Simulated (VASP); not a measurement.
Mg16O17 (a cell with a defect): single point with LDA

System: Mg16O17 (a cell with a defect).

```
Mg O
1.0
    -4.25438    4.25438    4.25438
     4.25438   -4.25438    4.25438
     4.25438    4.25438   -4.25438
Mg O
16 17
Direct
  0.99074 0.01456 0.01507
  0.99197 0.24970 0.75021
  0.99334 0.48481 0.48529
  0.99205 0.74967 0.25019
  0.25821 0.01454 0.75021
  0.24178 0.24900 0.49997
  0.24173 0.49935 0.24943
  0.25823 0.74970 0.01512
  0.49200 0.99994 0.49974
  0.49205 0.24966 0.25020
  0.49203 0.49926 0.00047
  0.49206 0.74967 0.75020
  0.74253 0.00012 0.25097
  0.74242 0.25037 0.00063
  0.72589 0.48503 0.75020
  0.72586 0.74968 0.48528
  0.99204 0.99837 0.50149
  0.99197 0.24962 0.25014
  0.99212 0.50104 0.99890
  0.08935 0.74960 0.75021
  0.24076 0.99835 0.24758
  0.24074 0.24707 0.99890
  0.24839 0.49030 0.75020
  0.24839 0.74967 0.49072
  0.50785 0.00915 0.00966
  0.49196 0.24983 0.75020
  0.47624 0.49029 0.49086
  0.49205 0.74968 0.25024
  0.73556 0.00908 0.75019
  0.74342 0.25235 0.50151
  0.74335 0.50098 0.25280
  0.73561 0.74967 0.00956
  0.89498 0.74979 0.75019
```

* Program: VASP 6.6.1
* Task: single point
* Functional: LDA
* Potentials or basis: VASP PAW LDA potentials, release 64 (Mg, O)
* Cutoff: 520 eV
* k mesh: 1 × 1 × 1, shifted
* Occupations: fermi-dirac, width 0.01 eV
* Spin: no spin polarisation
* Dipole correction: no
* Further INCAR settings: LREAL = Auto; ALGO = Normal; EDIFF = 1e-06; NBANDS = 89

```yaml
Pressure: -5.2 GPa
Largest_force: 0.056 eV/Å
Band_gap_on_the_k_mesh: 5.25 eV
```

Forces in eV/Å, atoms in the order of the input:
```
Mg  -0.034 -0.027 -0.028
Mg  -0.001  0.001  0.004
Mg   0.032  0.032  0.030
Mg  -0.001  0.001  0.001
Mg  -0.030  0.030 -0.032
Mg   0.031 -0.006  0.032
Mg   0.033  0.035 -0.005
Mg  -0.032 -0.032  0.031
Mg   0.009  0.033 -0.028
Mg   0.000  0.001  0.000
Mg   0.004 -0.032  0.031
Mg   0.003 -0.003 -0.002
Mg  -0.033 -0.035 -0.004
Mg  -0.032 -0.007 -0.027
Mg   0.022 -0.023  0.023
Mg   0.029  0.038 -0.029
O    0.003 -0.010  0.008
O    0.003  0.002  0.002
O    0.003  0.008 -0.017
O    0.034 -0.035 -0.026
O    0.013  0.008 -0.003
O    0.012 -0.002  0.007
O   -0.021  0.021  0.000
O   -0.019  0.001  0.020
O   -0.002  0.019  0.019
O   -0.008  0.008 -0.003
O   -0.009 -0.020 -0.013
O   -0.002 -0.003  0.001
O    0.016 -0.016  0.010
O   -0.008 -0.003 -0.017
O   -0.009 -0.010 -0.002
O    0.018  0.008 -0.013
O   -0.024  0.022  0.029
```

Stress tensor (GPa, compression positive):
```
-5.23 -1.56 -1.56
-1.56 -5.23  1.56
-1.56  1.56 -5.24
```

Levels at points of the mesh, in eV from the valence-band top:
```csv
k point,band 64,band 65,band 66,band 67,band 68,band 69,band 70,band 71
"(0.25, 0.25, 0.25)",-0.52,-0.52,0.00,0.00,5.25,6.50,6.50,6.65
```

It took 50 s on 1 thread of Intel(R) Xeon(R) Processor (Emerald Rapids), on a shared host, peak memory 0.33 GiB.

Caveat: the k points lie up to 1.04 Å⁻¹ apart.
